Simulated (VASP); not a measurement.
# SnPIr (P4/nmm) in VASP: single point with revPBE

Aim: the single point of SnPIr with revPBE.

All numbers are computed with VASP 6.6.1; they aren't measurements. Logs are shortened: lines on timing, memory, paths and dates and some standing lists are left out, and cuts for length are marked.

### Step 1. The cell of the first run

It takes space group P4/nmm (No. 129, tetragonal). Conventional cell: a = 3.699 Å, b = 3.699 Å, c = 7.587 Å, α = 90.00°, β = 90.00°, γ = 90.00°. Within 3.4 Å of Ir (site symmetry 4mm) lie 5 P at 2.53 to 2.62 Å and 5 Sn at 2.87 to 3.34 Å. Sn (site symmetry 4mm) has 1 P at 2.18 Å and 4 Sn at 2.73 Å and 1 Ir at 2.87 Å within 2.9 Å. Within 2.9 Å of P (site symmetry 4mm) lie 1 Sn at 2.18 Å and 5 Ir at 2.53 to 2.62 Å.

### Step 2. Single point, revPBE

Contents of INCAR:

```
SYSTEM = SnPIr
PREC = Accurate
ENCUT = 500
EDIFF = 1E-6
ISMEAR = -1
SIGMA = 0.1
LREAL = .False.
LASPH = .True.
NELM = 120
ALGO = Normal
ISIF = 2
LWAVE = .False.
LCHARG = .False.
GGA = RE
NBANDS = 37
GGA_COMPAT = .False.
```

Contents of KPOINTS:

```
regular mesh
0
Gamma
  5 5 3
  0 0 0
```

Contents of POSCAR:

```
SnPIr
1.0
    3.6986030000      0.0000000000      0.0000000000
    0.0000000000      3.6986030000      0.0000000000
    0.0000000000      0.0000000000      7.5866250000
Ir Sn P
2 2 2
Direct
    0.2500000000      0.2500000000      0.6736200000
    0.7500000000      0.7500000000      0.3263800000
    0.2500000000      0.2500000000      0.0516000000
    0.7500000000      0.7500000000      0.9484000000
    0.2500000000      0.2500000000      0.3395000000
    0.7500000000      0.7500000000      0.6605000000
```

Potentials or basis: VASP PAW PBE potentials, release 64 (Ir, Sn_d, P).

Command:

```bash
> cat potpaw_PBE.64/Ir/POTCAR potpaw_PBE.64/Sn_d/POTCAR potpaw_PBE.64/P/POTCAR > POTCAR
> mpirun -np 1 vasp_std > vasp.out
```

OUTCAR:

```text
SYSTEM = SnPIr
   PREC = Accurate
   ENCUT = 500
   EDIFF = 1E-6
   ISMEAR = -1
   LREAL = .False.
   LASPH = .True.
   NELM = 120
   ISIF = 2
   GGA = RE

 ion  position               nearest neighbor table
   1  0.250  0.250  0.674-   5 2.53   6 2.62   6 2.62   6 2.62   6 2.62   3 2.87   4 3.34   4 3.34
                             4 3.34   4 3.34
   2  0.750  0.750  0.326-   6 2.53   5 2.62   5 2.62   5 2.62   5 2.62   4 2.87   3 3.34   3 3.34
                             3 3.34   3 3.34
   3  0.250  0.250  0.052-   5 2.18   4 2.73   4 2.73   4 2.73   4 2.73   1 2.87   2 3.34   2 3.34
                             2 3.34   2 3.34
   4  0.750  0.750  0.948-   6 2.18   3 2.73   3 2.73   3 2.73   3 2.73   2 2.87   1 3.34   1 3.34
                             1 3.34   1 3.34
   5  0.250  0.250  0.340-   3 2.18   1 2.53   2 2.62   2 2.62   2 2.62   2 2.62
   6  0.750  0.750  0.660-   4 2.18   2 2.53   1 2.62   1 2.62   1 2.62   1 2.62

  LATTYP: Found a simple tetragonal cell.
 ALAT       =     3.6986030000
 C/A-ratio  =     2.0512136609

  Lattice vectors:

 A1 = (   3.6986030000,   0.0000000000,   0.0000000000)
 A2 = (   0.0000000000,   3.6986030000,   0.0000000000)
 A3 = (   0.0000000000,   0.0000000000,   7.5866250000)

Analysis of symmetry for initial positions (statically):
=====================================================================
 Subroutine PRICEL returns:
 Original cell was already a primitive cell.

 Routine SETGRP: Setting up the symmetry group for a
 simple tetragonal supercell.

 Subroutine GETGRP returns: Found 16 space group operations
 (whereof  4 operations were pure point group operations)
 out of a pool of 16 trial point group operations.

The static configuration has the point symmetry C_2h.
 The point group associated with its full space group is D_4h.

Analysis of symmetry for dynamics (positions and initial velocities):
=====================================================================
 Subroutine PRICEL returns:
 Original cell was already a primitive cell.

 Routine SETGRP: Setting up the symmetry group for a
 simple tetragonal supercell.

 Subroutine GETGRP returns: Found 16 space group operations
 (whereof  4 operations were pure point group operations)
 out of a pool of 16 trial point group operations.

The dynamic configuration has the point symmetry C_2h.
 The point group associated with its full space group is D_4h.

 Subroutine INISYM returns: Found 16 space group operations
 (whereof  4 operations are pure point group operations),
 and found     1 'primitive' translations

----------------------------------------------------------------------------------------

                                     Primitive cell

  volume of cell :     103.7825

  direct lattice vectors                    reciprocal lattice vectors
     3.698603000  0.000000000  0.000000000     0.270372354  0.000000000  0.000000000
     0.000000000  3.698603000  0.000000000     0.000000000  0.270372354  0.000000000
     0.000000000  0.000000000  7.586625000     0.000000000  0.000000000  0.131810917

  length of vectors
     3.698603000  3.698603000  7.586625000     0.270372354  0.270372354  0.131810917

  position of ions in fractional coordinates (direct lattice)
     0.250000000  0.250000000  0.673620000
     0.750000000  0.750000000  0.326380000
     0.250000000  0.250000000  0.051600000
     0.750000000  0.750000000  0.948400000
     0.250000000  0.250000000  0.339500000
     0.750000000  0.750000000  0.660500000

  ion indices of the primitive-cell ions
   primitive index   ion index
                 1           1
                 2           2
                 3           3
                 4           4
                 5           5
                 6           6

----------------------------------------------------------------------------------------

 KPOINTS: regular mesh

Automatic generation of k-mesh.
 Grid dimensions read from file:
 generate k-points for:    5    5    3

 Generating k-lattice:

  Cartesian coordinates                     Fractional coordinates (reciprocal lattice)
     0.054074471  0.000000000  0.000000000     0.200000000  0.000000000  0.000000000
     0.000000000  0.054074471  0.000000000     0.000000000  0.200000000  0.000000000
     0.000000000  0.000000000  0.043936972     0.000000000  0.000000000  0.333333333

  Length of vectors
     0.054074471  0.054074471  0.043936972

  Shift w.r.t. Gamma in fractional coordinates (k-lattice)
     0.000000000  0.000000000  0.000000000

 Subroutine IBZKPT returns following result:
 ===========================================

 Found     12 irreducible k-points:

 Following reciprocal coordinates:
            Coordinates               Weight
  0.000000  0.000000  0.000000      1.000000
  0.200000  0.000000  0.000000      4.000000
  0.400000  0.000000  0.000000      4.000000
  0.200000  0.200000  0.000000      4.000000
  0.400000  0.200000  0.000000      8.000000
  0.400000  0.400000  0.000000      4.000000
  0.000000  0.000000  0.333333      2.000000
  0.200000  0.000000  0.333333      8.000000
  0.400000  0.000000  0.333333      8.000000
  0.200000  0.200000  0.333333      8.000000
  0.400000  0.200000  0.333333     16.000000
  0.400000  0.400000  0.333333      8.000000
   k-points           NKPTS =     12   k-points in BZ     NKDIM =     12   number of bands    NBANDS=     37
   number of dos      NEDOS =    301   number of ions     NIONS =      6
   total plane-waves  NPLWV =  43904
   dimension x,y,z NGX =    28 NGY =   28 NGZ =   56
   dimension x,y,z NGXF=    56 NGYF=   56 NGZF=  112
   ions per type =               2   2   2
   NGX,Y,Z   is equivalent  to a cutoff of  12.59, 12.59, 12.27 a.u.
   NGXF,Y,Z  is equivalent  to a cutoff of  25.17, 25.17, 24.54 a.u.
 SYSTEM =  SnPIr
   PREC   = accura    normal or accurate (medium, high low for compatibility)
   ISTART =      0    job   : 0-new  1-cont  2-samecut
   ICHARG =      2    charge: 1-file 2-atom 10-const
   ISPIN  =      1    spin polarized calculation?
   LNONCOLLINEAR =      F non collinear calculations
   LSORBIT =      F    spin-orbit coupling
   LASPH  =      T    aspherical Exc in radial PAW
   ENCUT  =  500.0 eV  36.75 Ry    6.06 a.u.   6.74  6.74 13.83*2*pi/ulx,y,z
   NELM   =    120;   NELMIN=  2; NELMDL= -5     # of ELM steps
   EDIFF  = 0.1E-05   stopping-criterion for ELM
   LREAL  =      F    real-space projection
   EDIFFG = 0.1E-04   stopping-criterion for IOM
   NSW    =      0    number of steps for IOM
   IBRION =     -1    ionic relax: 0-MD 1-quasi-New 2-CG
   NFREE  =      0    steps in history (QN), initial steepest desc. (CG)
   ISIF   =      2    stress and relaxation
   ISYM   =      2    0-nonsym 1-usesym 2-fastsym
   POTIM  = 0.5000    time-step for ionic-motion
   TEBEG  =    0.0;   TEEND  =   0.0 temperature during run
   PSTRESS=    0.0 pullay stress
   NELECT =      56.0000    total number of electrons
   NUPDOWN=      -1.0000    fix difference up-down
   EMIN   =  10.00;   EMAX   =-10.00  energy-range for DOS
   EFERMI =   0.00;   METHOD = LEGACY
   ISMEAR =    -1;   SIGMA  =   0.10  broadening in eV -4-tet -1-fermi 0-gaus
   EFERMI_NEDOS =   21; number of points for ismear=-14 and -15
   IALGO  =     38    algorithm
   IMIX   =      4    mixing-type and parameters
     AMIX     =   0.40;   BMIX     =  1.00
     AMIX_MAG =   1.60;   BMIX_MAG =  1.00
  volume/ion in A,a.u.               =      17.30       116.73
  Fermi-wavevector in a.u.,A,eV,Ry     =   1.332793  2.518614 24.168548  1.776338
  Thomas-Fermi vector in A             =   2.461701
   LORBIT       =      0    0 simple, 1 ext, 2 COOP (PROOUT), +10 PAW based schemes
   GGA     = RE    functional components
   LHFCALC =     F    Hartree Fock is set to
   AEXX    =    0.0000 exact exchange contribution
   IVDW    =     0    specifies the selected vdW correction
   LEPSILON=     F    determine dielectric tensor
   LRPA    =     F    only Hartree local field effects (RPA)
 non-spin polarized calculation
  energy-cutoff  :      500.00
  volume of cell :      103.78
 maximum number of plane-waves:      2651
 NGX is ok and might be reduce to    28

 number of electron      56.0000007 magnetization

 Free energy of the ion-electron system (eV)
  ---------------------------------------------------
  ext. energy  EPLUGINS =         0.00000000
  ---------------------------------------------------
  free energy    TOTEN  =       -28.86350835 eV

  energy without entropy =      -28.75206113  energy(sigma->0) =      -28.80778474

 E-fermi :   9.7103     XC(G=0): -11.8720

 val. band max:        9.6432548323   @ k =   0.2000   0.0000   0.3333
 cond. band min:       9.8220306556   @ k =   0.2000   0.2000   0.3333
 fundamental gap:      0.1787758233
 Fermi energy:         9.7103218108

 k-point     1 :       0.0000    0.0000    0.0000
  band No.  band energies     occupation
      1     -12.9169      2.00000
      2     -12.7178      2.00000
      3     -12.6422      2.00000
      4     -12.4936      2.00000
      5     -12.3475      2.00000
      6     -12.3475      2.00000
[... 29 lines left out ...]
     36      15.4141      0.00000
     37      17.3911      0.00000

 k-point     2 :       0.2000    0.0000    0.0000
  band No.  band energies     occupation
      1     -12.8768      2.00000
      2     -12.6661      2.00000
      3     -12.6562      2.00000
      4     -12.5483      2.00000
      5     -12.3894      2.00000
      6     -12.3142      2.00000
[... 29 lines left out ...]
     36      14.9534      0.00000
     37      16.2386      0.00000
[... 358 lines left out ...]
     36      15.7860      0.00000
     37      16.0278      0.00000

 k-point    12 :       0.4000    0.4000    0.3333
  band No.  band energies     occupation
      1     -12.6972      2.00000
      2     -12.6933      2.00000
      3     -12.4904      2.00000
      4     -12.3867      2.00000
      5     -12.3728      2.00000
      6     -12.3538      2.00000
[... 29 lines left out ...]
     36      15.7560      0.00000
     37      17.1722      0.00000

------------------------ aborting loop because EDIFF is reached ----------------------------------------

  FORCE on cell =-STRESS in cart. coord.  units (eV):
  Direction    XX          YY          ZZ          XY          YZ          ZX
  --------------------------------------------------------------------------------------
  -------------------------------------------------------------------------------------
  Total        4.3049963      4.3049963     25.1311231      0.0000000      0.0000000     -0.0000000
  in kB       66.4598430     66.4598430    387.9702525      0.0000000      0.0000000     -0.0000000
  external PRESSURE =     173.6299795 kB  Pullay stress =       0.0000000 kB

 VOLUME and BASIS-vectors are now :
 -----------------------------------------------------------------------------
  energy-cutoff  :      500.00
  volume of cell :      103.78
      direct lattice vectors                 reciprocal lattice vectors
     3.698603000  0.000000000  0.000000000     0.270372354  0.000000000  0.000000000
     0.000000000  3.698603000  0.000000000     0.000000000  0.270372354  0.000000000
     0.000000000  0.000000000  7.586625000     0.000000000  0.000000000  0.131810917

 POSITION                                       TOTAL-FORCE (eV/Angst)
 -----------------------------------------------------------------------------------
      0.92465      0.92465      5.11050        -0.000000     -0.000000     -1.222689
      2.77395      2.77395      2.47612         0.000000      0.000000      1.222689
      0.92465      0.92465      0.39147        -0.000000      0.000000     -3.814740
      2.77395      2.77395      7.19516        -0.000000      0.000000      3.814740
      0.92465      0.92465      2.57566         0.000000     -0.000000      6.498473
      2.77395      2.77395      5.01097        -0.000000     -0.000000     -6.498473
 -----------------------------------------------------------------------------------
    total drift:                                0.000000      0.000000      0.000000

  FREE ENERGIE OF THE ION-ELECTRON SYSTEM (eV)
  ---------------------------------------------------
  free  energy   TOTEN  =       -28.8635083479 eV

  energy  without entropy=      -28.7520611316  energy(sigma->0) =      -28.80778474
```

It took 59 s on 1 thread of Intel Xeon 8481C, shared host; peak memory 0.22 GiB.

What came out:

```
Free energy            : -28.8635 eV
Pressure               : 17.4 GPa
Largest force          : 6.498 eV/Å
Band gap on the k mesh : zero (bands 28 and 29 overlap by 1.60 eV)
```

Forces on the atoms (eV/Å):
```
Ir   0.000  0.000 -1.223
Ir   0.000  0.000  1.223
Sn   0.000  0.000 -3.815
Sn   0.000  0.000  3.815
P    0.000  0.000  6.498
P    0.000  0.000 -6.498
```

Levels at points of the mesh, in eV from the Fermi level:
| k point | band 26 | band 27 | band 28 | band 29 | band 30 | band 31 |
| --- | --- | --- | --- | --- | --- | --- |
| (0.00, 0.00, 0.00) | -1.54 | -0.60 | -0.20 | -0.20 | 1.18 | 1.27 |

Caveat: the stress differs along the axes, from 7 to 39 GPa; the PAW data sets were made with another functional, which shifts forces and pressure a little; spin-orbit coupling is left out, which moves the levels of the heavy elements.

The gap in the log of VASP goes by the Fermi energy; the results here count the filled bands.